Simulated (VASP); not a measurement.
# Pt: single point with r2SCAN

Crystal: Pt.

```
Pt
1.0
     0.00000    1.99651    1.99651
     1.99651    0.00000    1.99651
     1.99651    1.99651    0.00000
Pt
1
Direct
  0.00000 0.00000 0.00000
```

```
Program             : VASP 6.6.1
Task                : single point
Functional          : r2SCAN
Potentials or basis : VASP PAW PBE potentials, release 64 (Pt)
Cutoff              : 550 eV
k mesh              : 22 × 22 × 22
Occupations         : fermi-dirac, width 0.1 eV
Spin                : no spin polarisation
```

| Property | Result |
| --- | --- |
| Pressure | -8.9 GPa |
| Band gap on the k mesh | zero (bands 5 and 6 overlap by 2.18 eV) |

Levels at points of the mesh, in eV from the Fermi level:
```
           k point  band 1  band 2  band 3  band 4  band 5  band 6  band 7  band 8  band 9  band 10
(0.00, 0.00, 0.00)   -9.88   -3.59   -3.59   -3.59   -1.61   -1.61   15.61   20.47   20.47    20.47
(0.50, 0.00, 0.00)   -7.01   -3.68   -3.68   -0.08    0.01    0.01    5.74   15.24   19.55    19.55
(0.50, 0.50, 0.00)   -6.70   -6.30   -0.07    0.47    0.47    2.05    8.75   11.83   11.83    20.60
```

Run time: 98 s on 1 thread of Intel Xeon 8481C, on a shared host, peak memory 0.2 GiB.

Caveat: the cell stands under tension; the PAW data sets were made with another functional, which shifts forces and pressure a little; spin-orbit coupling is left out, which moves the levels of the heavy elements.
